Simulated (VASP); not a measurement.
## Os: relaxation of cell and atoms with LDA

The system is Os.

```
Os
1.0
    -1.33752    1.33752    1.33752
     1.33752   -1.33752    1.33752
     1.33752    1.33752   -1.33752
Os
1
Cartesian
  0.0000 0.0000 0.0000
```

This isn't the form of Os at room conditions, which is hcp.

* Program: VASP 6.6.1
* Task: relaxation of cell and atoms
* Functional: LDA
* Potentials or basis: VASP PAW LDA potentials, release 64 (Os)
* Cutoff: 600 eV
* k mesh: 20 × 20 × 20
* Occupations: fermi-dirac, width 0.05 eV
* Spin: no spin polarisation
* Target pressure: 380 GPa
* Dipole correction: no
* Further INCAR settings: ALGO = Normal; EDIFF = 1e-07; IBRION = 2; EDIFFG = -0.005; NSW = 32; ISIF = 3

| Item | Value |
| --- | --- |
| Relaxed volume | 9.66 Å³/atom |
| Relaxed cell | a = 2.324 Å, b = 2.324 Å, c = 2.324 Å, α = 109.47°, β = 109.47°, γ = 109.47° |
| Space group after relaxing (to 0.1 Å) | Im-3m (No. 229) |
| Energy change on relaxing (the run minimises the enthalpy) | -223.5 meV/atom |
| Ionic steps | 4 |
| Pressure after relaxing | 380.0 GPa |
| Band gap on the k mesh | zero (bands 4 and 5 overlap by 8.90 eV) |

Step by step:
```tsv
step	energy change (eV)	largest force (eV/Å)	pressure (GPa)	volume (Å³)
1	0.0000	0.0000	397.76	9.57
2	-2.6502	0.0000	175.85	11.12
3	-0.2426	0.0000	378.47	9.67
4	-0.2235	0.0000	379.99	9.66
```

Final structure:
```
CELL_PARAMETERS angstrom
-1.34180 1.34180 1.34180
1.34180 -1.34180 1.34180
1.34180 1.34180 -1.34180
ATOMIC_POSITIONS crystal
Os 0.00000 0.00000 0.00000
```

Levels at points of the mesh, in eV from the Fermi level:
| k point | band 1 | band 2 | band 3 | band 4 | band 5 | band 6 | band 7 | band 8 |
| --- | --- | --- | --- | --- | --- | --- | --- | --- |
| (0.00, 0.00, 0.00) | -14.62 | -5.82 | -5.82 | -5.82 | -0.40 | -0.40 | 16.11 | 16.11 |
| (0.50, 0.00, 0.00) | -12.55 | -9.49 | -0.19 | 0.81 | 1.19 | 6.39 | 12.49 | 16.23 |
| (0.50, 0.50, 0.50) | -12.98 | -12.98 | 4.63 | 4.63 | 4.63 | 10.96 | 10.96 | 10.96 |

Run time: 50 s on 1 thread of Intel Xeon 8481C, on a shared host, peak memory 0.15 GiB.

Caveat: the cell is relaxed towards a set pressure, so the run minimises the enthalpy, not the energy; spin-orbit coupling is left out, which moves the levels of the heavy elements.
